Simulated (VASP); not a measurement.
# Cd4Se (I4/mmm) in VASP: a series of runs

Cd4Se is run at these levels: PBE; tasks: single point, relaxation of cell and atoms.

All numbers are computed with VASP 6.6.1; they aren't measurements. Logs are shortened: lines on timing, memory, paths and dates and some standing lists are left out, and cuts for length are marked.

## (1) The cell of the first run

It takes space group I4/mmm (No. 139, tetragonal). The conventional cell has a = 4.304 Å, b = 4.304 Å, c = 14.278 Å, α = 90.00°, β = 90.00°, γ = 90.00°. Cd (site symmetry 2mm) has 5 Cd at 2.94 to 3.04 Å and 2 Se at 3.01 Å within 3.9 Å. Se (site symmetry 4/mmm) has 8 Cd at 3.01 Å within 4.0 Å.

The cell was generated, and may not be a known phase.

## (2) Single point, PBE

File INCAR:

```
SYSTEM = Cd4Se
PREC = Accurate ; ENCUT = 520
EDIFF = 1E-6 ; ISMEAR = 0
SIGMA = 0.1 ; LREAL = .False.
LASPH = .True. ; NELM = 60
ALGO = Normal ; ISIF = 2
LWAVE = .False. ; LCHARG = .False.
GGA = PE ; NBANDS = 35
```

File KPOINTS:

```
Automatic mesh
0
Gamma
  10 10 10
  0 0 0
```

File POSCAR:

```
Cd4Se
1.0
   -2.1522379188      2.1522379188      7.1392250427
    2.1522379188     -2.1522379188      7.1392250427
    2.1522379188      2.1522379188     -7.1392250427
Cd Se
4 1
Direct
    0.8527917776      0.3527917776      0.5000000000
    0.3527917776      0.8527917776      0.5000000000
    0.1472082224      0.6472082224      0.5000000000
    0.6472082224      0.1472082224      0.5000000000
    0.0000000000      0.0000000000      0.0000000000
```

Potentials or basis: VASP PAW PBE potentials, release 64 (Cd, Se).

Launch:

```
$ cat potpaw_PBE.64/Cd/POTCAR potpaw_PBE.64/Se/POTCAR > POTCAR
$ mpirun -np 1 vasp_std > vasp.out
```

OUTCAR:

```text
SYSTEM = Cd4Se
   PREC = Accurate
   ENCUT = 520
   EDIFF = 1E-6
   ISMEAR = 0
   LREAL = .False.
   LASPH = .True.
   NELM = 60
   ISIF = 2
   GGA = PE

 ion  position               nearest neighbor table
   1  0.853  0.353  0.500-   4 2.94   5 3.01   5 3.01   2 3.04   2 3.04   2 3.04   2 3.04
   2  0.353  0.853  0.500-   3 2.94   5 3.01   5 3.01   1 3.04   1 3.04   1 3.04   1 3.04
   3  0.147  0.647  0.500-   2 2.94   5 3.01   5 3.01   4 3.04   4 3.04   4 3.04   4 3.04
   4  0.647  0.147  0.500-   1 2.94   5 3.01   5 3.01   3 3.04   3 3.04   3 3.04   3 3.04
   5  0.000  0.000  0.000-   4 3.01   3 3.01   1 3.01   2 3.01   3 3.01   4 3.01   1 3.01   2 3.01

  LATTYP: Found a body centered tetragonal cell.
 ALAT       =     4.3044758376
 C/A-ratio  =     3.3171170252

  Lattice vectors:

 A1 = (  -2.1522379188,   2.1522379188,   7.1392250427)
 A2 = (   2.1522379188,  -2.1522379188,   7.1392250427)
 A3 = (   2.1522379188,   2.1522379188,  -7.1392250427)

Analysis of symmetry for initial positions (statically):
=====================================================================
 Subroutine PRICEL returns:
 Original cell was already a primitive cell.

 Routine SETGRP: Setting up the symmetry group for a
 body centered tetragonal supercell.

 Subroutine GETGRP returns: Found 16 space group operations
 (whereof 16 operations were pure point group operations)
 out of a pool of 16 trial point group operations.

The static configuration has the point symmetry D_4h.

Analysis of symmetry for dynamics (positions and initial velocities):
=====================================================================
 Subroutine PRICEL returns:
 Original cell was already a primitive cell.

 Routine SETGRP: Setting up the symmetry group for a
 body centered tetragonal supercell.

 Subroutine GETGRP returns: Found 16 space group operations
 (whereof 16 operations were pure point group operations)
 out of a pool of 16 trial point group operations.

The dynamic configuration has the point symmetry D_4h.

 Subroutine INISYM returns: Found 16 space group operations
 (whereof 16 operations are pure point group operations),
 and found     1 'primitive' translations

----------------------------------------------------------------------------------------

                                     Primitive cell

  volume of cell :     132.2792

  direct lattice vectors                    reciprocal lattice vectors
    -2.152237919  2.152237919  7.139225043     0.000000000  0.232316323  0.070035613
     2.152237919 -2.152237919  7.139225043     0.232316323  0.000000000  0.070035613
     2.152237919  2.152237919 -7.139225043     0.232316323  0.232316323  0.000000000

  length of vectors
     7.760978697  7.760978697  7.760978697     0.242643486  0.242643486  0.328544895

  position of ions in fractional coordinates (direct lattice)
     0.852791778  0.352791778  0.500000000
     0.352791778  0.852791778  0.500000000
     0.147208222  0.647208222  0.500000000
     0.647208222  0.147208222  0.500000000
     0.000000000  0.000000000  0.000000000

  ion indices of the primitive-cell ions
   primitive index   ion index
                 1           1
                 2           2
                 3           3
                 4           4
                 5           5

----------------------------------------------------------------------------------------

 KPOINTS: Automatic mesh

Automatic generation of k-mesh.
 Grid dimensions read from file:
 generate k-points for:   10   10   10

 Generating k-lattice:

  Cartesian coordinates                     Fractional coordinates (reciprocal lattice)
     0.000000000  0.023231632  0.007003561     0.100000000  0.000000000  0.000000000
     0.023231632  0.000000000  0.007003561     0.000000000  0.100000000  0.000000000
     0.023231632  0.023231632  0.000000000     0.000000000  0.000000000  0.100000000

  Length of vectors
     0.024264349  0.024264349  0.032854490

  Shift w.r.t. Gamma in fractional coordinates (k-lattice)
     0.000000000  0.000000000  0.000000000

 Subroutine IBZKPT returns following result:
 ===========================================

 Found    102 irreducible k-points:

 Following reciprocal coordinates:
            Coordinates               Weight
  0.000000  0.000000  0.000000      1.000000
  0.100000  0.000000 -0.000000      8.000000
  0.200000  0.000000 -0.000000      8.000000
  0.300000 -0.000000  0.000000      8.000000
  0.400000 -0.000000  0.000000      8.000000
  0.500000  0.000000  0.000000      4.000000
[... 16 lines left out ...]
  0.300000  0.300000  0.000000      8.000000
  0.400000  0.300000  0.000000     16.000000
 [... further k-points ...]
   k-points           NKPTS =    102   k-points in BZ     NKDIM =    102   number of bands    NBANDS=     35
   number of dos      NEDOS =    301   number of ions     NIONS =      5
   total plane-waves  NPLWV = 216000
   dimension x,y,z NGX =    60 NGY =   60 NGZ =   60
   dimension x,y,z NGXF=   120 NGYF=  120 NGZF=  120
   ions per type =               4   1
   NGX,Y,Z   is equivalent  to a cutoff of  12.85, 12.85, 12.85 a.u.
   NGXF,Y,Z  is equivalent  to a cutoff of  25.70, 25.70, 25.70 a.u.
 SYSTEM =  Cd4Se
   PREC   = accura    normal or accurate (medium, high low for compatibility)
   ISTART =      0    job   : 0-new  1-cont  2-samecut
   ICHARG =      2    charge: 1-file 2-atom 10-const
   ISPIN  =      1    spin polarized calculation?
   LNONCOLLINEAR =      F non collinear calculations
   LSORBIT =      F    spin-orbit coupling
   LASPH  =      T    aspherical Exc in radial PAW
   ENCUT  =  520.0 eV  38.22 Ry    6.18 a.u.  14.43 14.43 14.43*2*pi/ulx,y,z
   NELM   =     60;   NELMIN=  2; NELMDL= -5     # of ELM steps
   EDIFF  = 0.1E-05   stopping-criterion for ELM
   LREAL  =      F    real-space projection
   EDIFFG = 0.1E-04   stopping-criterion for IOM
   NSW    =      0    number of steps for IOM
   IBRION =     -1    ionic relax: 0-MD 1-quasi-New 2-CG
   NFREE  =      0    steps in history (QN), initial steepest desc. (CG)
   ISIF   =      2    stress and relaxation
   ISYM   =      2    0-nonsym 1-usesym 2-fastsym
   POTIM  = 0.5000    time-step for ionic-motion
   TEBEG  =    0.0;   TEEND  =   0.0 temperature during run
   PSTRESS=    0.0 pullay stress
   NELECT =      54.0000    total number of electrons
   NUPDOWN=      -1.0000    fix difference up-down
   EMIN   =  10.00;   EMAX   =-10.00  energy-range for DOS
   EFERMI =   0.00;   METHOD = LEGACY
   ISMEAR =     0;   SIGMA  =   0.10  broadening in eV -4-tet -1-fermi 0-gaus
   EFERMI_NEDOS =   21; number of points for ismear=-14 and -15
   IALGO  =     38    algorithm
   IMIX   =      4    mixing-type and parameters
     AMIX     =   0.40;   BMIX     =  1.00
     AMIX_MAG =   1.60;   BMIX_MAG =  1.00
  volume/ion in A,a.u.               =      26.46       178.53
  Fermi-wavevector in a.u.,A,eV,Ry     =   1.214439  2.294956 20.066702  1.474861
  Thomas-Fermi vector in A             =   2.349858
   LORBIT       =      0    0 simple, 1 ext, 2 COOP (PROOUT), +10 PAW based schemes
   GGA     = PE    functional components
   LHFCALC =     F    Hartree Fock is set to
   AEXX    =    0.0000 exact exchange contribution
   IVDW    =     0    specifies the selected vdW correction
   LEPSILON=     F    determine dielectric tensor
   LRPA    =     F    only Hartree local field effects (RPA)
 non-spin polarized calculation
 Gauss-broadening in eV      SIGMA  =   0.10
  energy-cutoff  :      520.00
  volume of cell :      132.28
 maximum number of plane-waves:      3608
 NGX is ok and might be reduce to    60

 number of electron      54.0000001 magnetization

 Free energy of the ion-electron system (eV)
  ---------------------------------------------------
  ext. energy  EPLUGINS =         0.00000000
  ---------------------------------------------------
  free energy    TOTEN  =        -6.63540676 eV

  energy without entropy =       -6.62527889  energy(sigma->0) =       -6.63034283

 E-fermi :   1.9076     XC(G=0):  -9.6932

 val. band max:        1.8932802455   @ k =   0.5000   0.3000   0.0000
 cond. band min:       1.9133886340   @ k =  -0.1000   0.1000   0.0000
 fundamental gap:      0.0201083885
 Fermi energy:         1.9076109316

 k-point     1 :       0.0000    0.0000    0.0000
  band No.  band energies     occupation
      1     -11.3923      2.00000
      2      -7.4909      2.00000
      3      -7.4235      2.00000
      4      -7.3722      2.00000
      5      -7.3574      2.00000
      6      -7.1361      2.00000
[... 27 lines left out ...]
     34       7.8904      0.00000
     35       8.1195      0.00000

 k-point     2 :       0.1000    0.0000   -0.0000
  band No.  band energies     occupation
      1     -11.3776      2.00000
      2      -7.4631      2.00000
      3      -7.3957      2.00000
      4      -7.3448      2.00000
      5      -7.3375      2.00000
      6      -7.1151      2.00000
[... 27 lines left out ...]
     34       7.9953      0.00000
     35       8.3697      0.00000

 k-point     3 :       0.2000    0.0000   -0.0000
  band No.  band energies     occupation
      1     -11.3390      2.00000
      2      -7.3805      2.00000
      3      -7.3139      2.00000
      4      -7.2943      2.00000
      5      -7.2551      2.00000
      6      -7.0690      2.00000
[... 27 lines left out ...]
     34       7.6159      0.00000
     35       8.3890      0.00000
[... 723 lines left out ...]
 k-point    23 :       0.3000    0.3000    0.0000
  band No.  band energies     occupation
      1     -11.2013      2.00000
      2      -7.3376      2.00000
      3      -7.2085      2.00000
      4      -7.1545      2.00000
      5      -7.0664      2.00000
      6      -7.0212      2.00000
[... 27 lines left out ...]
     34       6.9269      0.00000
     35       7.6834      0.00000

 k-point    24 :       0.4000    0.3000    0.0000
  band No.  band energies     occupation
      1     -11.1673      2.00000
      2      -7.2986      2.00000
      3      -7.1623      2.00000
      4      -7.1576      2.00000
      5      -7.1507      2.00000
      6      -7.0498      2.00000
[... 27 lines left out ...]
     34       7.3116      0.00000
     35       7.9017      0.00000

 [... further k-points ...]

------------------------ aborting loop because EDIFF is reached ----------------------------------------

  FORCE on cell =-STRESS in cart. coord.  units (eV):
  Direction    XX          YY          ZZ          XY          YZ          ZX
  --------------------------------------------------------------------------------------
  -------------------------------------------------------------------------------------
  Total        0.1798208      0.1798208      0.2002835      0.0000000     -0.0000000      0.0000000
  in kB        2.1780049      2.1780049      2.4258508      0.0000000     -0.0000000      0.0000000
  external PRESSURE =       2.2606202 kB  Pullay stress =       0.0000000 kB

 VOLUME and BASIS-vectors are now :
 -----------------------------------------------------------------------------
  energy-cutoff  :      520.00
  volume of cell :      132.28
      direct lattice vectors                 reciprocal lattice vectors
    -2.152237919  2.152237919  7.139225043     0.000000000  0.232316323  0.070035613
     2.152237919 -2.152237919  7.139225043     0.232316323  0.000000000  0.070035613
     2.152237919  2.152237919 -7.139225043     0.232316323  0.232316323  0.000000000

 POSITION                                       TOTAL-FORCE (eV/Angst)
 -----------------------------------------------------------------------------------
      0.00000      2.15224      5.03732        -0.000000     -0.000000      0.001641
      2.15224      0.00000      5.03732         0.000000      0.000000      0.001641
      2.15224      0.00000      2.10191        -0.000000     -0.000000     -0.001641
      0.00000      2.15224      2.10191         0.000000      0.000000     -0.001641
      0.00000      0.00000      0.00000         0.000000      0.000000     -0.000000
 -----------------------------------------------------------------------------------
    total drift:                                0.000000     -0.000000     -0.000000

  FREE ENERGIE OF THE ION-ELECTRON SYSTEM (eV)
  ---------------------------------------------------
  free  energy   TOTEN  =        -6.6354067596 eV

  energy  without entropy=       -6.6252788913  energy(sigma->0) =       -6.63034283
```

Wall time 14 min (1 thread of Intel Xeon Platinum 8259CL at 2.50GHz (Skylake/Cascade Lake), shared host); peak memory 0.74 GiB.

What came out:

```yaml
Free_energy: -6.6354 eV
Pressure: 0.2 GPa
Band_gap_on_the_k_mesh: zero (bands 27 and 28 overlap by 2.56 eV)
```

Levels at points of the mesh, in eV from the Fermi level:
```csv
k point,band 25,band 26,band 27,band 28,band 29,band 30
"(0.00, 0.00, 0.00)",-2.12,0.34,0.43,1.50,1.50,1.87
"(0.50, 0.00, 0.00)",-1.91,-1.83,-1.82,1.18,2.32,4.13
"(0.50, 0.50, 0.00)",-2.38,-1.37,-1.35,-0.58,-0.33,0.55
"(0.50, 0.50, 0.50)",-2.27,-2.27,1.43,2.70,2.70,3.03
```

(Continued in part 2 of 2.)

The gap in the log of VASP goes by the Fermi energy; the results here count the filled bands.